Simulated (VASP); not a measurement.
# Li3Ag (I4/mmm) in VASP: single point with LDA

Aim: the single point of Li3Ag with LDA.

Everything below comes from runs of VASP 6.6.1. Logs are shortened: lines on timing, memory, paths and dates and some standing lists are left out, and cuts for length are marked.

### Step 1. The cell of the first run

The structure is tetragonal, space group I4/mmm (No. 139). The conventional cell has a = 4.218 Å, b = 4.218 Å, c = 7.337 Å, α = 90.00°, β = 90.00°, γ = 90.00°. Li (site symmetry -4m2) has 10 Li at 2.80 to 3.67 Å and 4 Ag at 2.80 Å within 3.7 Å. Li (site symmetry 4/mmm) has 8 Li at 2.80 Å and 6 Ag at 2.98 to 3.67 Å within 3.7 Å. Ag (site symmetry 4/mmm) has 14 Li at 2.80 to 3.67 Å within 3.7 Å.

### Step 2. Single point, LDA

Contents of INCAR:

```
SYSTEM = Li3Ag
PREC = Accurate ; ENCUT = 750
EDIFF = 1E-6 ; ISMEAR = 1
SIGMA = 0.05 ; LREAL = .False.
LASPH = .True. ; NELM = 120
ALGO = Normal ; ISIF = 2
LWAVE = .False. ; LCHARG = .False.
GGA = CA ; NBANDS = 18
GGA_COMPAT = .False.
```

Contents of KPOINTS:

```
Automatic mesh
0
Gamma
  8 8 8
  0 0 0
```

Contents of POSCAR:

```
Li3Ag
1.0
   -2.1091250000      2.1091250000      3.6685840000
    2.1091250000     -2.1091250000      3.6685840000
    2.1091250000      2.1091250000     -3.6685840000
Li Ag
3 1
Direct
    0.2500000000      0.7500000000      0.5000000000
    0.7500000000      0.2500000000      0.5000000000
    0.5000000000      0.5000000000      0.0000000000
    0.0000000000      0.0000000000      0.0000000000
```

Potentials or basis: VASP PAW LDA potentials, release 64 (Li_sv, Ag).

Launch:

```sh
$ cat potpaw_LDA.64/Li_sv/POTCAR potpaw_LDA.64/Ag/POTCAR > POTCAR
$ mpirun -np 1 vasp_std > vasp.out
```

OUTCAR:

```text
SYSTEM = Li3Ag
   PREC = Accurate
   ENCUT = 750
   EDIFF = 1E-6
   ISMEAR = 1
   LREAL = .False.
   LASPH = .True.
   NELM = 120
   ISIF = 2
   GGA = CA

 ion  position               nearest neighbor table
   1  0.250  0.750  0.500-   4 2.80   4 2.80   4 2.80   4 2.80
   2  0.750  0.250  0.500-   4 2.80   4 2.80   4 2.80   4 2.80
   3  0.500  0.500  0.000-   4 2.98   4 2.98   4 2.98   4 2.98
   4  0.000  0.000  0.000-   2 2.80   1 2.80   2 2.80   1 2.80   1 2.80   2 2.80   1 2.80   2 2.80
                             3 2.98   3 2.98   3 2.98   3 2.98

  LATTYP: Found a body centered tetragonal cell.
 ALAT       =     4.2182500000
 C/A-ratio  =     1.7393867125

  Lattice vectors:

 A1 = (  -2.1091250000,   2.1091250000,   3.6685840000)
 A2 = (   2.1091250000,  -2.1091250000,   3.6685840000)
 A3 = (   2.1091250000,   2.1091250000,  -3.6685840000)

Analysis of symmetry for initial positions (statically):
=====================================================================
 Subroutine PRICEL returns:
 Original cell was already a primitive cell.

 Routine SETGRP: Setting up the symmetry group for a
 body centered tetragonal supercell.

 Subroutine GETGRP returns: Found 16 space group operations
 (whereof 16 operations were pure point group operations)
 out of a pool of 16 trial point group operations.

The static configuration has the point symmetry D_4h.

Analysis of symmetry for dynamics (positions and initial velocities):
=====================================================================
 Subroutine PRICEL returns:
 Original cell was already a primitive cell.

 Routine SETGRP: Setting up the symmetry group for a
 body centered tetragonal supercell.

 Subroutine GETGRP returns: Found 16 space group operations
 (whereof 16 operations were pure point group operations)
 out of a pool of 16 trial point group operations.

The dynamic configuration has the point symmetry D_4h.

 Subroutine INISYM returns: Found 16 space group operations
 (whereof 16 operations are pure point group operations),
 and found     1 'primitive' translations

----------------------------------------------------------------------------------------

                                     Primitive cell

  volume of cell :      65.2774

  direct lattice vectors                    reciprocal lattice vectors
    -2.109125000  2.109125000  3.668584000     0.000000000  0.237065134  0.136292368
     2.109125000 -2.109125000  3.668584000     0.237065134  0.000000000  0.136292368
     2.109125000  2.109125000 -3.668584000     0.237065134  0.237065134  0.000000000

  length of vectors
     4.728141823  4.728141823  4.728141823     0.273451069  0.273451069  0.335260727

  position of ions in fractional coordinates (direct lattice)
     0.250000000  0.750000000  0.500000000
     0.750000000  0.250000000  0.500000000
     0.500000000  0.500000000  0.000000000
     0.000000000  0.000000000  0.000000000

  ion indices of the primitive-cell ions
   primitive index   ion index
                 1           1
                 2           2
                 3           3
                 4           4

----------------------------------------------------------------------------------------

 KPOINTS: Automatic mesh

Automatic generation of k-mesh.
 Grid dimensions read from file:
 generate k-points for:    8    8    8

 Generating k-lattice:

  Cartesian coordinates                     Fractional coordinates (reciprocal lattice)
     0.000000000  0.029633142  0.017036546     0.125000000  0.000000000 -0.000000000
     0.029633142  0.000000000  0.017036546     0.000000000  0.125000000 -0.000000000
     0.029633142  0.029633142  0.000000000     0.000000000  0.000000000  0.125000000

  Length of vectors
     0.034181384  0.034181384  0.041907591

  Shift w.r.t. Gamma in fractional coordinates (k-lattice)
     0.000000000  0.000000000  0.000000000

 Subroutine IBZKPT returns following result:
 ===========================================

 Found     59 irreducible k-points:

 Following reciprocal coordinates:
            Coordinates               Weight
  0.000000  0.000000  0.000000      1.000000
  0.125000  0.000000  0.000000      8.000000
  0.250000  0.000000  0.000000      8.000000
  0.375000 -0.000000  0.000000      8.000000
  0.500000  0.000000  0.000000      4.000000
  0.125000  0.125000  0.000000      8.000000
[... 16 lines left out ...]
  0.250000  0.125000  0.125000     16.000000
  0.375000  0.125000  0.125000      8.000000
 [... further k-points ...]
   k-points           NKPTS =     59   k-points in BZ     NKDIM =     59   number of bands    NBANDS=     18
   number of dos      NEDOS =    301   number of ions     NIONS =      4
   total plane-waves  NPLWV =  74088
   dimension x,y,z NGX =    42 NGY =   42 NGZ =   42
   dimension x,y,z NGXF=    84 NGYF=   84 NGZF=   84
   ions per type =               3   1
   NGX,Y,Z   is equivalent  to a cutoff of  14.77, 14.77, 14.77 a.u.
   NGXF,Y,Z  is equivalent  to a cutoff of  29.54, 29.54, 29.54 a.u.
 SYSTEM =  Li3Ag
   PREC   = accura    normal or accurate (medium, high low for compatibility)
   ISTART =      0    job   : 0-new  1-cont  2-samecut
   ICHARG =      2    charge: 1-file 2-atom 10-const
   ISPIN  =      1    spin polarized calculation?
   LNONCOLLINEAR =      F non collinear calculations
   LSORBIT =      F    spin-orbit coupling
   LASPH  =      T    aspherical Exc in radial PAW
   ENCUT  =  750.0 eV  55.12 Ry    7.42 a.u.  10.56 10.56 10.56*2*pi/ulx,y,z
   NELM   =    120;   NELMIN=  2; NELMDL= -5     # of ELM steps
   EDIFF  = 0.1E-05   stopping-criterion for ELM
   LREAL  =      F    real-space projection
   EDIFFG = 0.1E-04   stopping-criterion for IOM
   NSW    =      0    number of steps for IOM
   IBRION =     -1    ionic relax: 0-MD 1-quasi-New 2-CG
   NFREE  =      0    steps in history (QN), initial steepest desc. (CG)
   ISIF   =      2    stress and relaxation
   ISYM   =      2    0-nonsym 1-usesym 2-fastsym
   POTIM  = 0.5000    time-step for ionic-motion
   TEBEG  =    0.0;   TEEND  =   0.0 temperature during run
   PSTRESS=    0.0 pullay stress
   NELECT =      20.0000    total number of electrons
   NUPDOWN=      -1.0000    fix difference up-down
   EMIN   =  10.00;   EMAX   =-10.00  energy-range for DOS
   EFERMI =   0.00;   METHOD = LEGACY
   ISMEAR =     1;   SIGMA  =   0.05  broadening in eV -4-tet -1-fermi 0-gaus
   EFERMI_NEDOS =   21; number of points for ismear=-14 and -15
   IALGO  =     38    algorithm
   IMIX   =      4    mixing-type and parameters
     AMIX     =   0.40;   BMIX     =  1.00
     AMIX_MAG =   1.60;   BMIX_MAG =  1.00
  volume/ion in A,a.u.               =      16.32       110.13
  Fermi-wavevector in a.u.,A,eV,Ry     =   1.103648  2.085592 16.572417  1.218038
  Thomas-Fermi vector in A             =   2.240109
   LORBIT       =      0    0 simple, 1 ext, 2 COOP (PROOUT), +10 PAW based schemes
   GGA     = CA    functional components
   LHFCALC =     F    Hartree Fock is set to
   AEXX    =    0.0000 exact exchange contribution
   IVDW    =     0    specifies the selected vdW correction
   LEPSILON=     F    determine dielectric tensor
   LRPA    =     F    only Hartree local field effects (RPA)
 non-spin polarized calculation
 Methfessel and Paxton  Order N= 1 SIGMA  =   0.05
  energy-cutoff  :      750.00
  volume of cell :       65.28
 maximum number of plane-waves:      3072
   NGX = 21   NGY = 21   NGZ = 21

 number of electron      20.0000007 magnetization

 Free energy of the ion-electron system (eV)
  ---------------------------------------------------
  ext. energy  EPLUGINS =         0.00000000
  ---------------------------------------------------
  free energy    TOTEN  =       -10.48775906 eV

  energy without entropy =      -10.48738098  energy(sigma->0) =      -10.48763303

 E-fermi :   3.0764     XC(G=0):  -9.0487

 val. band max:        3.0748053215   @ k =   0.5000   0.3750  -0.0000
 cond. band min:       3.1053929611   @ k =  -0.3750   0.2500  -0.0000
 fundamental gap:      0.0305876395
 Fermi energy:         3.0763758156

 k-point     1 :       0.0000    0.0000    0.0000
  band No.  band energies     occupation
      1     -42.3315      2.00000
      2     -42.0094      2.00000
      3     -41.9917      2.00000
      4      -1.9832      2.00000
      5      -1.7525      2.00000
      6      -1.6435      2.00000
[... 10 lines left out ...]
     17      10.5117      0.00000
     18      11.5275      0.00000

 k-point     2 :       0.1250    0.0000    0.0000
  band No.  band energies     occupation
      1     -42.3312      2.00000
      2     -42.0088      2.00000
      3     -41.9924      2.00000
      4      -1.8588      2.00000
      5      -1.7189      2.00000
      6      -1.6468      2.00000
[... 10 lines left out ...]
     17      10.7529      0.00000
     18      10.8245      0.00000

 k-point     3 :       0.2500    0.0000    0.0000
  band No.  band energies     occupation
      1     -42.3306      2.00000
      2     -42.0072      2.00000
      3     -41.9945      2.00000
      4      -1.7619      2.00000
      5      -1.6906      2.00000
      6      -1.5962      2.00000
[... 10 lines left out ...]
     17      10.6846      0.00000
     18      10.9208      0.00000

 k-point     4 :       0.3750   -0.0000    0.0000
  band No.  band energies     occupation
      1     -42.3300      2.00000
      2     -42.0045      2.00000
      3     -41.9976      2.00000
      4      -1.7604      2.00000
      5      -1.7229      2.00000
      6      -1.6044      2.00000
[... 375 lines left out ...]
      4      -1.6544      2.00000
      5      -1.6422      2.00000
      6      -1.6227      2.00000
[... 10 lines left out ...]
     17      12.2088      0.00000
     18      13.4136      0.00000

 k-point    23 :       0.2500    0.1250    0.1250
  band No.  band energies     occupation
      1     -42.3296      2.00000
      2     -42.0037      2.00000
      3     -41.9987      2.00000
      4      -1.6854      2.00000
      5      -1.6611      2.00000
      6      -1.5871      2.00000
[... 10 lines left out ...]
     17      12.6378      0.00000
     18      13.5907      0.00000

 k-point    24 :       0.3750    0.1250    0.1250
  band No.  band energies     occupation
      1     -42.3294      2.00000
      2     -42.0014      2.00000
      3     -42.0011      2.00000
      4      -1.6988      2.00000
      5      -1.6778      2.00000
      6      -1.5452      2.00000
[... 10 lines left out ...]
     17      12.7426      0.00000
     18      13.4821      0.00000

 [... further k-points ...]

------------------------ aborting loop because EDIFF is reached ----------------------------------------

  FORCE on cell =-STRESS in cart. coord.  units (eV):
  Direction    XX          YY          ZZ          XY          YZ          ZX
  --------------------------------------------------------------------------------------
  -------------------------------------------------------------------------------------
  Total       -0.8884528     -0.8884528     -0.8413055      0.0000000      0.0000000      0.0000000
  in kB      -21.8062935    -21.8062935    -20.6491038      0.0000000      0.0000000      0.0000000
  external PRESSURE =     -21.4205636 kB  Pullay stress =       0.0000000 kB

 VOLUME and BASIS-vectors are now :
 -----------------------------------------------------------------------------
  energy-cutoff  :      750.00
  volume of cell :       65.28
      direct lattice vectors                 reciprocal lattice vectors
    -2.109125000  2.109125000  3.668584000     0.000000000  0.237065134  0.136292368
     2.109125000 -2.109125000  3.668584000     0.237065134  0.000000000  0.136292368
     2.109125000  2.109125000 -3.668584000     0.237065134  0.237065134  0.000000000

 POSITION                                       TOTAL-FORCE (eV/Angst)
 -----------------------------------------------------------------------------------
      2.10912      0.00000      1.83429        -0.000000      0.000000     -0.000000
      0.00000      2.10912      1.83429        -0.000000     -0.000000     -0.000000
      0.00000      0.00000      3.66858         0.000000     -0.000000      0.000000
      0.00000      0.00000      0.00000         0.000000     -0.000000      0.000000
 -----------------------------------------------------------------------------------
    total drift:                               -0.000000     -0.000000      0.000000

  FREE ENERGIE OF THE ION-ELECTRON SYSTEM (eV)
  ---------------------------------------------------
  free  energy   TOTEN  =       -10.4877590636 eV

  energy  without entropy=      -10.4873809755  energy(sigma->0) =      -10.48763303
```

It took 3 min on 1 thread of Intel Xeon (Emerald Rapids), shared host; peak memory 0.28 GiB.

Results:

| Property | Result |
| --- | --- |
| Free energy | -10.4878 eV |
| Pressure | -2.1 GPa |
| Band gap on the k mesh | zero (bands 10 and 11 overlap by 4.05 eV) |

Levels at points of the mesh, in eV from the Fermi level:
```tsv
k point	band 6	band 7	band 8	band 9	band 10	band 11	band 12	band 13	band 14	band 15
(0.00, 0.00, 0.00)	-4.72	-4.72	-4.61	-4.51	3.25	3.87	3.87	4.62	4.73	4.73
(0.50, 0.00, 0.00)	-4.70	-4.54	-4.45	-3.04	-1.94	2.05	2.79	3.92	4.66	7.51
(0.50, 0.50, 0.00)	-4.59	-4.48	-4.38	-1.84	-0.92	-0.19	-0.13	3.20	4.96	7.83
(0.50, 0.50, 0.50)	-4.51	-4.51	-4.47	-3.06	-1.88	0.96	0.96	4.69	6.39	9.82
```

The gap in the log of VASP goes by the Fermi energy; the results here count the filled bands.